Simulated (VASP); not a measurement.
# Hf3ZrTe8 (P-3m1) in VASP: single point with PBE

Aim: the single point of Hf3ZrTe8 with PBE.

Everything below comes from runs of VASP 6.6.1. Logs are shortened: lines on timing, memory, paths and dates and some standing lists are left out, and cuts for length are marked.

## Step 1: The cell of the first run

It takes space group P-3m1 (No. 164, trigonal). Conventional cell: a = 7.949 Å, b = 7.949 Å, c = 7.169 Å, α = 90.00°, β = 90.00°, γ = 120.00°. Zr (site symmetry -3m) has 6 Te at 2.92 Å within 3.8 Å. Hf (site symmetry 2/m) has 6 Te at 2.90 Å within 3.8 Å. Te (site symmetry m) has 2 Hf at 2.90 Å and 1 Zr at 2.92 Å and 6 Te at 3.95 to 4.00 Å within 4.0 Å. Within 3.8 Å of Te (site symmetry 3m) lie 3 Hf at 2.90 Å.

## Step 2: Single point, PBE

INCAR

```
PREC = Accurate
ENCUT = 520
EDIFF = 1E-6
ISMEAR = 0
SIGMA = 0.1
LREAL = F
LASPH = T
NELM = 60
ALGO = Normal
ISIF = 2
LWAVE = F
LCHARG = F
GGA = PE
NBANDS = 57
```

KPOINTS

```
regular mesh
0
Gamma
  6 6 6
```

POSCAR

```
Hf3ZrTe8
1.0
    7.9490395466      0.0000000000      0.0000000000
   -3.9745197733      6.8840701831      0.0000000000
    0.0000000000      0.0000000000      7.1690622555
Zr Hf Te
1 3 8
Direct
    0.0000000000      0.0000000000      0.0000000000
    0.0000000000      0.5000000000      0.0000000000
    0.5000000000      0.0000000000      0.0000000000
    0.5000000000      0.5000000000      0.0000000000
    0.3354203683      0.1677101842      0.7514944923
    0.3333333333      0.6666666667      0.7526033429
    0.8322898158      0.1677101842      0.7514944923
    0.8322898158      0.6645796317      0.7514944923
    0.1677101842      0.3354203683      0.2485055077
    0.1677101842      0.8322898158      0.2485055077
    0.6666666667      0.3333333333      0.2473966571
    0.6645796317      0.8322898158      0.2485055077
```

Potentials or basis: VASP PAW PBE potentials, release 64 (Zr_sv, Hf_pv, Te).

Launch:

```console
$ cat potpaw_PBE.64/Zr_sv/POTCAR potpaw_PBE.64/Hf_pv/POTCAR potpaw_PBE.64/Te/POTCAR > POTCAR
$ mpirun -np 1 vasp_std > vasp.out
```

OUTCAR:

```text
PREC = Accurate
   ENCUT = 520
   EDIFF = 1E-6
   ISMEAR = 0
   LREAL = F
   LASPH = T
   NELM = 60
   ISIF = 2
   GGA = PE

 ion  position               nearest neighbor table
   1  0.000  0.000  0.000-   5 2.92  12 2.92   9 2.92   8 2.92  10 2.92   7 2.92
   2  0.000  0.500  0.000-   7 2.90  10 2.90   9 2.90   8 2.90   6 2.90  11 2.90
   3  0.500  0.000  0.000-   7 2.90  10 2.90   5 2.90  12 2.90  11 2.90   6 2.90
   4  0.500  0.500  0.000-   8 2.90   9 2.90   5 2.90  12 2.90  11 2.90   6 2.90
   5  0.335  0.168  0.751-   4 2.90   3 2.90   1 2.92
   6  0.333  0.667  0.753-   2 2.90   3 2.90   4 2.90
   7  0.832  0.168  0.751-   3 2.90   2 2.90   1 2.92
   8  0.832  0.665  0.751-   4 2.90   2 2.90   1 2.92
   9  0.168  0.335  0.249-   4 2.90   2 2.90   1 2.92
  10  0.168  0.832  0.249-   3 2.90   2 2.90   1 2.92
  11  0.667  0.333  0.247-   2 2.90   3 2.90   4 2.90
  12  0.665  0.832  0.249-   4 2.90   3 2.90   1 2.92

  LATTYP: Found a hexagonal cell.
 ALAT       =     7.9490395466
 C/A-ratio  =     0.9018777946

  Lattice vectors:

 A1 = (   7.9490395466,   0.0000000000,   0.0000000000)
 A2 = (  -3.9745197733,   6.8840701831,   0.0000000000)
 A3 = (   0.0000000000,   0.0000000000,   7.1690622555)

Analysis of symmetry for initial positions (statically):
=====================================================================
 Subroutine PRICEL returns:
 Original cell was already a primitive cell.

 Routine SETGRP: Setting up the symmetry group for a
 hexagonal supercell.

 Subroutine GETGRP returns: Found 12 space group operations
 (whereof 12 operations were pure point group operations)
 out of a pool of 24 trial point group operations.

The static configuration has the point symmetry D_3d.

Analysis of symmetry for dynamics (positions and initial velocities):
=====================================================================
 Subroutine PRICEL returns:
 Original cell was already a primitive cell.

 Routine SETGRP: Setting up the symmetry group for a
 hexagonal supercell.

 Subroutine GETGRP returns: Found 12 space group operations
 (whereof 12 operations were pure point group operations)
 out of a pool of 24 trial point group operations.

The dynamic configuration has the point symmetry D_3d.

 Subroutine INISYM returns: Found 12 space group operations
 (whereof 12 operations are pure point group operations),
 and found     1 'primitive' translations

----------------------------------------------------------------------------------------

                                     Primitive cell

  volume of cell :     392.3036

  direct lattice vectors                    reciprocal lattice vectors
     7.949039547  0.000000000  0.000000000     0.125801362  0.072631450  0.000000000
    -3.974519773  6.884070183  0.000000000     0.000000000  0.145262900  0.000000000
     0.000000000  0.000000000  7.169062256     0.000000000  0.000000000  0.139488257

  length of vectors
     7.949039547  7.949039547  7.169062256     0.145262900  0.145262900  0.139488257

  position of ions in fractional coordinates (direct lattice)
     0.000000000  0.000000000  0.000000000
     0.000000000  0.500000000  0.000000000
     0.500000000  0.000000000  0.000000000
     0.500000000  0.500000000  0.000000000
     0.335420368  0.167710184  0.751494492
     0.333333333  0.666666667  0.752603343
     0.832289816  0.167710184  0.751494492
     0.832289816  0.664579632  0.751494492
     0.167710184  0.335420368  0.248505508
     0.167710184  0.832289816  0.248505508
     0.666666667  0.333333333  0.247396657
     0.664579632  0.832289816  0.248505508

  ion indices of the primitive-cell ions
   primitive index   ion index
                 1           1
                 2           2
                 3           3
                 4           4
                 5           5
                 6           6
                 7           7
                 8           8
                 9           9
                10          10
                11          11
                12          12

----------------------------------------------------------------------------------------

 KPOINTS: regular mesh

Automatic generation of k-mesh.
 Grid dimensions read from file:
 generate k-points for:    6    6    6

 Generating k-lattice:

  Cartesian coordinates                     Fractional coordinates (reciprocal lattice)
     0.020966894  0.012105242  0.000000000     0.166666667  0.000000000  0.000000000
     0.000000000  0.024210483  0.000000000     0.000000000  0.166666667  0.000000000
     0.000000000  0.000000000  0.023248043     0.000000000  0.000000000  0.166666667

  Length of vectors
     0.024210483  0.024210483  0.023248043

  Shift w.r.t. Gamma in fractional coordinates (k-lattice)
     0.000000000  0.000000000  0.000000000

 Subroutine IBZKPT returns following result:
 ===========================================

 Found     34 irreducible k-points:

 Following reciprocal coordinates:
            Coordinates               Weight
  0.000000  0.000000  0.000000      1.000000
  0.166667  0.000000  0.000000      6.000000
  0.333333  0.000000  0.000000      6.000000
  0.500000 -0.000000  0.000000      3.000000
  0.166667  0.166667  0.000000      6.000000
  0.333333  0.166667  0.000000     12.000000
[... 16 lines left out ...]
  0.500000 -0.000000  0.333333      6.000000
  0.166667  0.166667  0.333333     12.000000
 [... further k-points ...]
   k-points           NKPTS =     34   k-points in BZ     NKDIM =     34   number of bands    NBANDS=     57
   number of dos      NEDOS =    301   number of ions     NIONS =     12
   total plane-waves  NPLWV = 194400
   dimension x,y,z NGX =    60 NGY =   60 NGZ =   54
   dimension x,y,z NGXF=   120 NGYF=  120 NGZF=  108
   ions per type =               1   3   8
   NGX,Y,Z   is equivalent  to a cutoff of  12.55, 12.55, 12.52 a.u.
   NGXF,Y,Z  is equivalent  to a cutoff of  25.10, 25.10, 25.04 a.u.
 SYSTEM =  unknown system
   PREC   = accura    normal or accurate (medium, high low for compatibility)
   ISTART =      0    job   : 0-new  1-cont  2-samecut
   ICHARG =      2    charge: 1-file 2-atom 10-const
   ISPIN  =      1    spin polarized calculation?
   LNONCOLLINEAR =      F non collinear calculations
   LSORBIT =      F    spin-orbit coupling
   LASPH  =      T    aspherical Exc in radial PAW
   ENCUT  =  520.0 eV  38.22 Ry    6.18 a.u.  14.78 14.78 13.33*2*pi/ulx,y,z
   NELM   =     60;   NELMIN=  2; NELMDL= -5     # of ELM steps
   EDIFF  = 0.1E-05   stopping-criterion for ELM
   LREAL  =      F    real-space projection
[... 7 lines left out ...]
   TEBEG  =    0.0;   TEEND  =   0.0 temperature during run
   PSTRESS=    0.0 pullay stress
   NELECT =      90.0000    total number of electrons
   NUPDOWN=      -1.0000    fix difference up-down
   EMIN   =  10.00;   EMAX   =-10.00  energy-range for DOS
   EFERMI =   0.00;   METHOD = LEGACY
   ISMEAR =     0;   SIGMA  =   0.10  broadening in eV -4-tet -1-fermi 0-gaus
   EFERMI_NEDOS =   21; number of points for ismear=-14 and -15
   IALGO  =     38    algorithm
   IMIX   =      4    mixing-type and parameters
     AMIX     =   0.40;   BMIX     =  1.00
     AMIX_MAG =   1.60;   BMIX_MAG =  1.00
  volume/ion in A,a.u.               =      32.69       220.62
  Fermi-wavevector in a.u.,A,eV,Ry     =   1.002186  1.893857 13.665370  1.004376
  Thomas-Fermi vector in A             =   2.134657
   LORBIT       =      0    0 simple, 1 ext, 2 COOP (PROOUT), +10 PAW based schemes
   GGA     = PE    functional components
   LHFCALC =     F    Hartree Fock is set to
   AEXX    =    0.0000 exact exchange contribution
   IVDW    =     0    specifies the selected vdW correction
   LEPSILON=     F    determine dielectric tensor
   LRPA    =     F    only Hartree local field effects (RPA)
 non-spin polarized calculation
 Gauss-broadening in eV      SIGMA  =   0.10
  energy-cutoff  :      520.00
  volume of cell :      392.30
 maximum number of plane-waves:     10598
 NGX is ok and might be reduce to    60
   NGX = 29   NGY = 29   NGZ = 27

 number of electron      90.0000004 magnetization

 Free energy of the ion-electron system (eV)
  ---------------------------------------------------
  ext. energy  EPLUGINS =         0.00000000
  ---------------------------------------------------
  free energy    TOTEN  =       -73.56224721 eV

  energy without entropy =      -73.54436006  energy(sigma->0) =      -73.55330363

 E-fermi :   4.8920     XC(G=0):  -9.1092

 val. band max:        4.8766713602   @ k =   0.0000   0.0000   0.3333
 cond. band min:       4.8982560045   @ k =   0.1667   0.0000   0.0000
 fundamental gap:      0.0215846443
 Fermi energy:         4.8919691173

 k-point     1 :       0.0000    0.0000    0.0000
  band No.  band energies     occupation
      1     -44.8419      2.00000
      2     -26.7646      2.00000
      3     -26.7399      2.00000
      4     -26.7399      2.00000
      5     -26.7095      2.00000
      6     -26.7050      2.00000
[... 49 lines left out ...]
     56       7.3524      0.00000
     57       7.4163      0.00000

 k-point     2 :       0.1667    0.0000    0.0000
  band No.  band energies     occupation
      1     -44.8419      2.00000
      2     -26.7617      2.00000
      3     -26.7394      2.00000
      4     -26.7377      2.00000
      5     -26.7110      2.00000
      6     -26.7084      2.00000
[... 49 lines left out ...]
     56       7.3488      0.00000
     57       7.3725      0.00000

 k-point     3 :       0.3333    0.0000    0.0000
  band No.  band energies     occupation
      1     -44.8419      2.00000
      2     -26.7548      2.00000
      3     -26.7369      2.00000
      4     -26.7319      2.00000
      5     -26.7176      2.00000
      6     -26.7162      2.00000
[... 1194 lines left out ...]
      1     -44.8419      2.00000
      2     -26.7511      2.00000
      3     -26.7302      2.00000
      4     -26.7280      2.00000
      5     -26.7244      2.00000
      6     -26.7236      2.00000
[... 49 lines left out ...]
     56       7.3434      0.00000
     57       7.3537      0.00000

 k-point    24 :       0.1667    0.1667    0.3333
  band No.  band energies     occupation
      1     -44.8419      2.00000
      2     -26.7565      2.00000
      3     -26.7386      2.00000
      4     -26.7333      2.00000
      5     -26.7168      2.00000
      6     -26.7111      2.00000
[... 49 lines left out ...]
     56       7.3366      0.00000
     57       7.4109      0.00000

 [... further k-points ...]
[... 5 lines left out ...]
  --------------------------------------------------------------------------------------
  -------------------------------------------------------------------------------------
  Total       -0.2717130     -0.2717130     -0.1913558      0.0000000      0.0000000     -0.0000000
  in kB       -1.1096825     -1.1096825     -0.7815018      0.0000000      0.0000000     -0.0000000
  external PRESSURE =      -1.0002890 kB  Pullay stress =       0.0000000 kB

 VOLUME and BASIS-vectors are now :
 -----------------------------------------------------------------------------
  energy-cutoff  :      520.00
  volume of cell :      392.30
      direct lattice vectors                 reciprocal lattice vectors
     7.949039547  0.000000000  0.000000000     0.125801362  0.072631450  0.000000000
    -3.974519773  6.884070183  0.000000000     0.000000000  0.145262900  0.000000000
     0.000000000  0.000000000  7.169062256     0.000000000  0.000000000  0.139488257

 POSITION                                       TOTAL-FORCE (eV/Angst)
 -----------------------------------------------------------------------------------
      0.00000      0.00000      0.00000        -0.000000      0.000000      0.000000
     -1.98726      3.44204      0.00000        -0.000000      0.000000      0.000000
      3.97452      0.00000      0.00000        -0.000000      0.000000      0.000000
      1.98726      3.44204      0.00000        -0.000000      0.000000      0.000000
      1.99970      1.15453      5.38751         0.012342      0.007126      0.009193
     -0.00000      4.58938      5.39546        -0.000000     -0.000000      0.020651
      5.94934      1.15453      5.38751        -0.012342      0.007126      0.009193
      3.97452      4.57501      5.38751         0.000000     -0.014251      0.009193
      0.00000      2.30906      1.78155        -0.000000      0.014251     -0.009193
     -1.97482      5.72954      1.78155         0.012342     -0.007126     -0.009193
      3.97452      2.29469      1.77360        -0.000000      0.000000     -0.020651
      1.97482      5.72954      1.78155        -0.012342     -0.007126     -0.009193
 -----------------------------------------------------------------------------------
    total drift:                                0.000000     -0.000000     -0.000000

  FREE ENERGIE OF THE ION-ELECTRON SYSTEM (eV)
  ---------------------------------------------------
  free  energy   TOTEN  =       -73.5622472056 eV

  energy  without entropy=      -73.5443600638  energy(sigma->0) =      -73.55330363
```

Run time: 14 min. Hardware: 1 thread of Intel Xeon Platinum 8488C (Sapphire Rapids), shared host; peak memory 0.86 GiB.

What came out:

| Quantity | Value |
| --- | --- |
| Free energy | -73.5622 eV |
| Pressure | -0.1 GPa |
| Largest force | 0.021 eV/Å |
| Band gap on the k mesh | zero (bands 45 and 46 overlap by 0.16 eV) |

Forces on the atoms (eV/Å):
```
Zr   0.000  0.000  0.000
Hf   0.000  0.000  0.000
Hf   0.000  0.000  0.000
Hf   0.000  0.000  0.000
Te   0.012  0.007  0.009
Te   0.000  0.000  0.021
Te  -0.012  0.007  0.009
Te   0.000 -0.014  0.009
Te   0.000  0.014 -0.009
Te   0.012 -0.007 -0.009
Te   0.000  0.000 -0.021
Te  -0.012 -0.007 -0.009
```

Levels at points of the mesh, in eV from the Fermi level:
```csv
k point,band 43,band 44,band 45,band 46,band 47,band 48
"(0.00, 0.00, 0.00)",-0.34,0.06,0.06,0.13,0.40,0.40
"(0.50, 0.00, 0.00)",-0.82,-0.81,-0.79,0.33,0.44,1.22
"(0.00, 0.00, 0.50)",-0.90,-0.13,-0.13,-0.11,0.28,0.28
"(0.50, 0.00, 0.50)",-1.32,-0.83,-0.79,0.36,0.46,1.21
```

Caveat: spin-orbit coupling is left out, which moves the levels of the heavy elements; this functional lacks dispersion, which binds layers or chains, so the pressure and a relaxed spacing across them are unreliable.

The gap in the log of VASP goes by the Fermi energy; the results here count the filled bands.